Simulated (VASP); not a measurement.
# GaMo (R-3m) in VASP: further runs

The runs below take GaMo through relaxation of cell and atoms, single point, with PBE.

Program: VASP 6.6.1. These are calculated values, not measurements. Logs are shortened: lines on timing, memory, paths and dates and some standing lists are left out, and cuts for length are marked.

## 1. The cell of the first run

The structure is trigonal, space group R-3m (No. 166). Conventional cell: a = 4.565 Å, b = 4.565 Å, c = 6.618 Å, α = 90.00°, β = 90.00°, γ = 120.00°. Ga (site symmetry -3m) has 8 Mo at 2.86 to 3.31 Å and 6 Ga at 3.44 Å within 3.8 Å. Within 3.8 Å of Mo (site symmetry -3m) lie 8 Ga at 2.86 to 3.31 Å and 6 Mo at 3.44 Å.

The cell was generated, and may not be a known phase.

## 2. Relaxation of cell and atoms, PBE

INCAR

```
SYSTEM = GaMo
ALGO = Normal
EDIFF = 1E-6
EDIFFG = -0.08
ENCUT = 600
GGA = PE
IBRION = 2
ISIF = 3
ISMEAR = 0
LASPH = .True.
LCHARG = .False.
LREAL = .False.
LWAVE = .False.
NELM = 60
NSW = 36
PREC = Accurate
SIGMA = 0.2
```

KPOINTS

```
k-points
0
Gamma
  6 6 6
  0 0 0
```

POSCAR

```
GaMo
1.0
    2.2827040200      1.3179197800      2.2059124300
   -2.2827040200      1.3179197800      2.2059124300
    0.0000000000     -2.6358395600      2.2059124300
Ga Mo
1 1
Direct
    0.0000000000      0.0000000000      0.0000000000
    0.5000000000      0.5000000000      0.5000000000
```

Potentials or basis: VASP PAW PBE potentials, release 64 (Ga_d, Mo_sv).

Started as:

```console
> cat potpaw_PBE.64/Ga_d/POTCAR potpaw_PBE.64/Mo_sv/POTCAR > POTCAR
> mpirun -np 1 vasp_std > vasp.out
```

OUTCAR:

```text
SYSTEM = GaMo
   EDIFF = 1E-6
   EDIFFG = -0.08
   ENCUT = 600
   GGA = PE
   IBRION = 2
   ISIF = 3
   ISMEAR = 0
   LASPH = .True.
   LREAL = .False.
   NELM = 60
   NSW = 36
   PREC = Accurate

 ion  position               nearest neighbor table
   1  0.000  0.000  0.000-   2 2.86   2 2.86   2 2.86   2 2.86   2 2.86   2 2.86
   2  0.500  0.500  0.500-   1 2.86   1 2.86   1 2.86   1 2.86   1 2.86   1 2.86

  LATTYP: Found a trigonal (rhomboedric) cell.
 ALAT       =     3.4371063176
 COS(alpha) =     0.1178483093

  Lattice vectors:

 A1 = (   2.2827040200,   1.3179197800,   2.2059124300)
 A2 = (  -2.2827040200,   1.3179197800,   2.2059124300)
 A3 = (   0.0000000000,  -2.6358395600,   2.2059124300)

Analysis of symmetry for initial positions (statically):
=====================================================================
 Subroutine PRICEL returns:
 Original cell was already a primitive cell.

 Routine SETGRP: Setting up the symmetry group for a
 trigonal (rhombohedral) supercell.

 Subroutine GETGRP returns: Found 12 space group operations
 (whereof 12 operations were pure point group operations)
 out of a pool of 12 trial point group operations.

The static configuration has the point symmetry D_3d.

Analysis of symmetry for dynamics (positions and initial velocities):
=====================================================================
 Subroutine PRICEL returns:
 Original cell was already a primitive cell.

 Routine SETGRP: Setting up the symmetry group for a
 trigonal (rhombohedral) supercell.

 Subroutine GETGRP returns: Found 12 space group operations
 (whereof 12 operations were pure point group operations)
 out of a pool of 12 trial point group operations.

The dynamic configuration has the point symmetry D_3d.

 Subroutine INISYM returns: Found 12 space group operations
 (whereof 12 operations are pure point group operations),
 and found     1 'primitive' translations

----------------------------------------------------------------------------------------

                                     Primitive cell

  volume of cell :      39.8179

  direct lattice vectors                    reciprocal lattice vectors
     2.282704020  1.317919780  2.205912430     0.219038472  0.126461921  0.151109051
    -2.282704020  1.317919780  2.205912430    -0.219038472  0.126461921  0.151109051
     0.000000000 -2.635839560  2.205912430     0.000000000 -0.252923841  0.151109051

  length of vectors
     3.437106318  3.437106318  3.437106317     0.294625889  0.294625889  0.294625889

  position of ions in fractional coordinates (direct lattice)
     0.000000000  0.000000000  0.000000000
     0.500000000  0.500000000  0.500000000

  ion indices of the primitive-cell ions
   primitive index   ion index
                 1           1
                 2           2

----------------------------------------------------------------------------------------

 KPOINTS: k-points

Automatic generation of k-mesh.
 Grid dimensions read from file:
 generate k-points for:    6    6    6

 Generating k-lattice:

  Cartesian coordinates                     Fractional coordinates (reciprocal lattice)
     0.036506412  0.021076987  0.025184842     0.166666667  0.000000000  0.000000000
    -0.036506412  0.021076987  0.025184842     0.000000000  0.166666667  0.000000000
     0.000000000 -0.042153974  0.025184842     0.000000000  0.000000000  0.166666667

  Length of vectors
     0.049104315  0.049104315  0.049104315

  Shift w.r.t. Gamma in fractional coordinates (k-lattice)
     0.000000000  0.000000000  0.000000000

 Subroutine IBZKPT returns following result:
 ===========================================

 Found     32 irreducible k-points:

 Following reciprocal coordinates:
            Coordinates               Weight
  0.000000  0.000000  0.000000      1.000000
  0.166667  0.000000  0.000000      6.000000
  0.333333  0.000000  0.000000      6.000000
  0.500000  0.000000  0.000000      3.000000
  0.166667  0.166667  0.000000      6.000000
  0.333333  0.166667  0.000000     12.000000
[... 16 lines left out ...]
  0.500000  0.500000  0.166667      6.000000
 -0.333333  0.500000  0.166667     12.000000
 [... further k-points ...]
   k-points           NKPTS =     32   k-points in BZ     NKDIM =     32   number of bands    NBANDS=     17
   number of dos      NEDOS =    301   number of ions     NIONS =      2
   total plane-waves  NPLWV =  21952
   dimension x,y,z NGX =    28 NGY =   28 NGZ =   28
   dimension x,y,z NGXF=    56 NGYF=   56 NGZF=   56
   ions per type =               1   1
   NGX,Y,Z   is equivalent  to a cutoff of  13.54, 13.54, 13.54 a.u.
   NGXF,Y,Z  is equivalent  to a cutoff of  27.09, 27.09, 27.09 a.u.
 SYSTEM =  GaMo
   PREC   = accura    normal or accurate (medium, high low for compatibility)
   ISTART =      0    job   : 0-new  1-cont  2-samecut
   ICHARG =      2    charge: 1-file 2-atom 10-const
   ISPIN  =      1    spin polarized calculation?
   LNONCOLLINEAR =      F non collinear calculations
   LSORBIT =      F    spin-orbit coupling
   LASPH  =      T    aspherical Exc in radial PAW
   ENCUT  =  600.0 eV  44.10 Ry    6.64 a.u.   6.86  6.86  6.86*2*pi/ulx,y,z
   NELM   =     60;   NELMIN=  2; NELMDL= -5     # of ELM steps
   EDIFF  = 0.1E-05   stopping-criterion for ELM
   LREAL  =      F    real-space projection
   EDIFFG = -.8E-01   stopping-criterion for IOM
   NSW    =     36    number of steps for IOM
   IBRION =      2    ionic relax: 0-MD 1-quasi-New 2-CG
   NFREE  =      1    steps in history (QN), initial steepest desc. (CG)
   ISIF   =      3    stress and relaxation
   ISYM   =      2    0-nonsym 1-usesym 2-fastsym
   POTIM  = 0.5000    time-step for ionic-motion
   TEBEG  =    0.0;   TEEND  =   0.0 temperature during run
   PSTRESS=    0.0 pullay stress
   NELECT =      27.0000    total number of electrons
   NUPDOWN=      -1.0000    fix difference up-down
   EMIN   =  10.00;   EMAX   =-10.00  energy-range for DOS
   EFERMI =   0.00;   METHOD = LEGACY
   ISMEAR =     0;   SIGMA  =   0.20  broadening in eV -4-tet -1-fermi 0-gaus
   EFERMI_NEDOS =   21; number of points for ismear=-14 and -15
   IALGO  =     38    algorithm
   IMIX   =      4    mixing-type and parameters
     AMIX     =   0.40;   BMIX     =  1.00
     AMIX_MAG =   1.60;   BMIX_MAG =  1.00
  volume/ion in A,a.u.               =      19.91       134.35
  Fermi-wavevector in a.u.,A,eV,Ry     =   1.438258  2.717913 28.144812  2.068585
  Thomas-Fermi vector in A             =   2.557245
   LORBIT       =      0    0 simple, 1 ext, 2 COOP (PROOUT), +10 PAW based schemes
   GGA     = PE    functional components
   LHFCALC =     F    Hartree Fock is set to
   AEXX    =    0.0000 exact exchange contribution
   IVDW    =     0    specifies the selected vdW correction
   LEPSILON=     F    determine dielectric tensor
   LRPA    =     F    only Hartree local field effects (RPA)
 conjugate gradient relaxation of ions
 non-spin polarized calculation
 Gauss-broadening in eV      SIGMA  =   0.20
  energy-cutoff  :      600.00
  volume of cell :       39.82
 maximum number of plane-waves:      1341
   NGX = 13   NGY = 13   NGZ = 13

--------------------------------------- Ionic step        1  -------------------------------------------

 number of electron      26.9999998 magnetization

 Free energy of the ion-electron system (eV)
  ---------------------------------------------------
  ext. energy  EPLUGINS =         0.00000000
  ---------------------------------------------------
  free energy    TOTEN  =       -12.53947363 eV

  energy without entropy =      -12.47495458  energy(sigma->0) =      -12.50721411

------------------------ aborting loop because EDIFF is reached ----------------------------------------

  FORCE on cell =-STRESS in cart. coord.  units (eV):
  Direction    XX          YY          ZZ          XY          YZ          ZX
  --------------------------------------------------------------------------------------
  -------------------------------------------------------------------------------------
  Total       -5.7300636     -5.7300636     -5.6300039      0.0000000     -0.0000000      0.0000000
  in kB     -230.5642272   -230.5642270   -226.5380622      0.0000000     -0.0000000      0.0000000
  external PRESSURE =    -229.2221721 kB  Pullay stress =       0.0000000 kB
[... 89 lines left out ...]
  FREE ENERGIE OF THE ION-ELECTRON SYSTEM (eV)
  ---------------------------------------------------
  free  energy   TOTEN  =       -13.2858062337 eV

  energy  without entropy=      -13.2391923776  energy(sigma->0) =      -13.26249931

[... ionic steps 4 to 8 ...]

--------------------------------------- Ionic step        9  -------------------------------------------

 number of electron      26.9999997 magnetization

------------------------ aborting loop because EDIFF is reached ----------------------------------------

  FORCE on cell =-STRESS in cart. coord.  units (eV):
  Direction    XX          YY          ZZ          XY          YZ          ZX
  --------------------------------------------------------------------------------------
  -------------------------------------------------------------------------------------
  Total        0.7173582      0.7173582      0.4444693      0.0000000     -0.0000000      0.0000000
  in kB       38.3797303     38.3797302     23.7797662      0.0000000     -0.0000000      0.0000000
  external PRESSURE =      33.5130756 kB  Pullay stress =       0.0000000 kB
[... 21 lines left out ...]
  energy  without entropy=      -13.4330342306  energy(sigma->0) =      -13.45201877

--------------------------------------- Ionic step       10  -------------------------------------------

 number of electron      27.0000011 magnetization

 E-fermi :   9.5095     XC(G=0): -12.6247

 val. band max:        9.4808443374   @ k =   0.5000   0.5000   0.0000
 cond. band min:       9.5158276276   @ k =   0.1667   0.1667   0.1667
 fundamental gap:      0.0349832903
 Fermi energy:         9.5095163539

 k-point     1 :       0.0000    0.0000    0.0000
  band No.  band energies     occupation
      1     -51.3449      2.00000
      2     -25.3277      2.00000
      3     -25.3277      2.00000
      4     -25.3228      2.00000
      5      -5.1757      2.00000
      6      -5.1757      2.00000
[... 9 lines left out ...]
     16      13.8938      0.00000
     17      13.8938      0.00000
[... 493 lines left out ...]
  energy  without entropy=      -13.4026372794  energy(sigma->0) =      -13.42365778

--------------------------------------- Ionic step       11  -------------------------------------------

 number of electron      27.0000007 magnetization

 Free energy of the ion-electron system (eV)
  ---------------------------------------------------
  ext. energy  EPLUGINS =         0.00000000
  ---------------------------------------------------
  free energy    TOTEN  =       -13.47692526 eV

  energy without entropy =      -13.43758931  energy(sigma->0) =      -13.45725728

 E-fermi :  10.0643     XC(G=0): -12.8515

 val. band max:       10.0555475335   @ k =  -0.1667   0.5000   0.1667
 cond. band min:      10.1192925037   @ k =   0.5000   0.5000   0.3333
 fundamental gap:      0.0637449702
 Fermi energy:        10.0642633179

 k-point     1 :       0.0000    0.0000    0.0000
  band No.  band energies     occupation
      1     -50.7591      2.00000
      2     -24.7371      2.00000
      3     -24.7371      2.00000
      4     -24.7369      2.00000
      5      -4.7240      2.00000
      6      -4.7240      2.00000
[... 9 lines left out ...]
     16      14.5471      0.00000
     17      14.5471      0.00000
[... 489 lines left out ...]
  FREE ENERGIE OF THE ION-ELECTRON SYSTEM (eV)
  ---------------------------------------------------
  free  energy   TOTEN  =       -13.4769252564 eV

  energy  without entropy=      -13.4375893091  energy(sigma->0) =      -13.45725728

 reached required accuracy - stopping structural energy minimisation
```

Wall time 3 min (1 thread of AMD EPYC 7R13 (Zen 3), shared host); peak memory 0.15 GiB.

Results:

```
Free energy                           : -13.4769 eV
Relaxed volume                        : 15.24 Å³/atom
Relaxed cell                          : a = 3.124 Å, b = 3.124 Å, c = 3.124 Å, α = 90.09°, β = 90.09°, γ = 90.09°
Space group after relaxing (to 0.1 Å) : Pm-3m (No. 221)
Energy gained by relaxing             : 468.7 meV/atom
Ionic steps                           : 11
Pressure after relaxing               : 0.0 GPa
Band gap on the k mesh                : zero (an odd number of electrons rules out a gap without spin polarisation)
```

Step by step:
```
step  energy change (eV)  largest force (eV/Å)  pressure (GPa)  volume (Å³)
   1              0.0000                0.0000          -22.92        39.82
   2              0.1059                0.0000           55.64        25.56
   3             -0.7463                0.0000           -1.67        31.77
   4             -0.7477                0.0000           -0.29        31.53
   5             -0.7477                0.0000            0.51        31.38
   6             -0.7983                0.0000            0.71        31.05
   7             -0.9287                0.0000            4.07        29.83
   8             -0.9245                0.0000            2.25        30.15
   9             -0.9315                0.0000            3.35        29.95
  10             -0.9052                0.0000           -6.52        31.76
  11             -0.9375                0.0000            0.01        30.49
```

Final structure:
```
Ga Mo
1.0
     2.21077    1.27639    1.80084
    -2.21077    1.27639    1.80084
     0.00000   -2.55278    1.80084
Ga Mo
1 1
Direct
  0.00000 0.00000 0.00000
  0.50000 0.50000 0.50000
```

Caveat: the volume moved by over 15 % at a fixed basis, so the end points are rough.

## 3. Relaxation of cell and atoms, PBE

This run uses another cell than the first one, of 18.41 Å³/atom.

INCAR

```
SYSTEM = GaMo
PREC = Accurate ; ENCUT = 600
EDIFF = 1E-6 ; ISMEAR = 0
SIGMA = 0.2 ; LREAL = .False.
LASPH = .True. ; NELM = 60
ALGO = Normal ; ISIF = 3
LWAVE = .False. ; LCHARG = .False.
GGA = PE ; IBRION = 2
NSW = 36 ; EDIFFG = -0.08
```

KPOINTS

```
regular mesh
0
Gamma
  7 7 7
  0 0 0
```

POSCAR

```
GaMo
1.0
    1.7000295200      0.9815125000      3.6775599200
   -1.7000295200      0.9815125000      3.6775599200
    0.0000000000     -1.9630250000      3.6775599200
Ga Mo
1 1
Direct
    0.5000000000      0.5000000000      0.5000000000
    0.0000000000      0.0000000000      0.0000000000
```

Potentials or basis: VASP PAW PBE potentials, release 64 (Ga_d, Mo_sv).

Started as:

```console
> cat potpaw_PBE.64/Ga_d/POTCAR potpaw_PBE.64/Mo_sv/POTCAR > POTCAR
> mpirun -np 1 vasp_std > vasp.out
```

Run time: 5.1 min. Hardware: 1 thread of Intel Xeon (Emerald Rapids), shared host; peak memory 0.24 GiB.

The run converged. Its results:

* Free energy: -13.6763 eV
* Relaxed volume: 15.73 Å³/atom
* Relaxed cell: a = 4.721 Å, b = 4.721 Å, c = 4.721 Å, α = 35.35°, β = 35.35°, γ = 35.35°
* Space group after relaxing (to 0.1 Å): R-3m (No. 166)
* Energy gained by relaxing: 435.1 meV/atom
* Ionic steps: 13
* Pressure after relaxing: -0.2 GPa
* Band gap on the k mesh: zero (an odd number of electrons rules out a gap without spin polarisation)

Stress tensor (GPa, compression positive):
```
-0.27  0.00  0.00
 0.00 -0.27  0.00
 0.00  0.00 -0.07
```

The path:
| step | energy change (eV) | largest force (eV/Å) | pressure (GPa) | volume (Å³) |
| --- | --- | --- | --- | --- |
| 1 | 0.0000 | 0.0000 | -12.71 | 36.82 |
| 2 | -0.0015 | 0.0000 | 21.35 | 29.56 |
| 3 | -0.1845 | 0.0000 | 0.71 | 32.88 |
| 4 | -0.2496 | 0.0000 | 0.91 | 32.61 |
| 5 | -0.5760 | 0.0000 | 2.64 | 31.53 |
| 6 | -0.4658 | 0.0000 | 24.53 | 28.38 |
| 7 | -0.8142 | 0.0000 | 6.78 | 30.41 |
| 8 | -0.8105 | 0.0000 | 11.16 | 29.70 |
| 9 | -0.8260 | 0.0000 | 9.55 | 29.94 |
| 10 | -0.8479 | 0.0000 | 5.81 | 30.46 |
| 11 | -0.8483 | 0.0000 | 5.47 | 30.54 |
| 12 | -0.8613 | 0.0000 | 3.35 | 30.86 |
| 13 | -0.8701 | 0.0000 | -0.20 | 31.46 |

Final structure:
```yaml
crystal:
  lattice:
    - [1.43330, 0.82751, 4.42121]
    - [-1.43330, 0.82751, 4.42121]
    - [0.00000, -1.65503, 4.42121]
  atoms:
    - { symbol: Ga, position: [0.50000, 0.50000, 0.50000] }
    - { symbol: Mo, position: [0.00000, 0.00000, 0.00000] }
```

Levels at points of the mesh, in eV from the Fermi level:
```
           k point  band 9  band 10  band 11  band 12  band 13  band 14  band 15  band 16  band 17
(0.00, 0.00, 0.00)  -14.55   -10.62    -3.82    -1.69    -0.45    -0.45     1.75     1.75     5.20
```

## 4. Single point, PBE, collinear spin

This run uses another cell than the first one, of 15.69 Å³/atom.

INCAR

```
ALGO = Normal
EDIFF = 1E-7
ENCUT = 520
GGA = PE
ISIF = 2
ISMEAR = 0
ISPIN = 2
LASPH = True
LCHARG = False
LMAXMIX = 4
LORBIT = 11
LREAL = False
LWAVE = False
MAGMOM = 0 1
NBANDS = 24
NELM = 150
PREC = Accurate
SIGMA = 0.1
```

KPOINTS

```
k-points
0
Gamma
  6 6 6
```

POSCAR

```
GaMo
1.0
    1.4325094962      0.8270597432      4.4141167235
   -1.4325094962      0.8270597432      4.4141167235
    0.0000000000     -1.6541194865      4.4141167235
Ga Mo
1 1
Direct
    0.5000000000      0.5000000000      0.5000000000
    0.0000000000      0.0000000000      0.0000000000
```

Started as:

```console
> cat potpaw_PBE.64/Ga_d/POTCAR potpaw_PBE.64/Mo_sv/POTCAR > POTCAR
> mpirun -np 1 vasp_std > vasp.out
```

Run time: 53 s. Hardware: 1 thread of Intel Xeon 8481C, shared host; peak memory 0.26 GiB.

Results (log left out):

```
Free energy                                           : -13.6495 eV
Pressure                                              : 0.8 GPa
Net moment                                            : 0.00 μB per cell
Valence electrons inside the program's atomic spheres : Ga 11.73; Mo 12.39
```

Stress tensor (GPa, compression positive):
```
-0.13  0.00  0.00
 0.00 -0.13  0.00
 0.00  0.00  2.52
```

Levels at points of the mesh, in eV from the Fermi level:
Spin up:
```csv
k point,band 9,band 10,band 11,band 12,band 13,band 14,band 15,band 16,band 17,band 18
"(0.00, 0.00, 0.00)",-14.69,-10.77,-3.97,-1.82,-0.61,-0.61,1.60,1.60,5.10,11.57
"(0.50, 0.00, 0.00)",-14.64,-5.30,-4.31,-4.24,-2.51,0.15,3.62,3.92,4.11,8.51
"(0.50, 0.50, 0.00)",-14.64,-6.12,-3.72,-3.33,-0.73,0.51,0.78,3.29,3.62,6.68
"(0.50, 0.50, 0.50)",-14.68,-9.53,-6.28,-2.40,-0.70,-0.70,1.54,1.54,9.07,12.86
```
Spin down:
```
           k point  band 10  band 11  band 12  band 13  band 14  band 15  band 16  band 17
(0.00, 0.00, 0.00)   -10.77    -3.97    -1.82    -0.61    -0.61     1.60     1.60     5.10
(0.50, 0.00, 0.00)    -5.30    -4.31    -4.24    -2.51     0.15     3.62     3.92     4.11
(0.50, 0.50, 0.00)    -6.12    -3.72    -3.33    -0.73     0.51     0.78     3.29     3.62
(0.50, 0.50, 0.50)    -9.53    -6.28    -2.40    -0.70    -0.70     1.54     1.54     9.07
```

Caveat: the k points lie up to 0.43 Å⁻¹ apart.

## 5. Summary

```tsv
task	spin	cell	k mesh	cutoff (eV)	smearing	gap on the mesh (eV)	pressure (GPa)	relaxed volume (Å³/atom)
relaxation of cell and atoms	off	relaxed from a = 3.437 Å, angles 83.2°, 2 atoms	6 × 6 × 6	600	gaussian 0.2 eV	none	0.0	15.24
relaxation of cell and atoms	off	relaxed from a = 4.169 Å, angles 48.1°, 2 atoms	7 × 7 × 7	600	gaussian 0.2 eV	none	-0.2	15.73
single point	collinear	a = 4.714 Å, angles 35.4°, 2 atoms	6 × 6 × 6	520	gaussian 0.1 eV	none	0.8	-
```

Alike in all rows: level PBE; potentials or basis VASP PAW PBE potentials, release 64 (Ga_d, Mo_sv).

Caveats: some runs use coarse meshes; the volume moved by over 15 % at a fixed basis, so the end points are rough (at least some runs).

Absolute energies hang on the potentials; compare differences alone.

The gap in the log of VASP goes by the Fermi energy; the results here count the filled bands.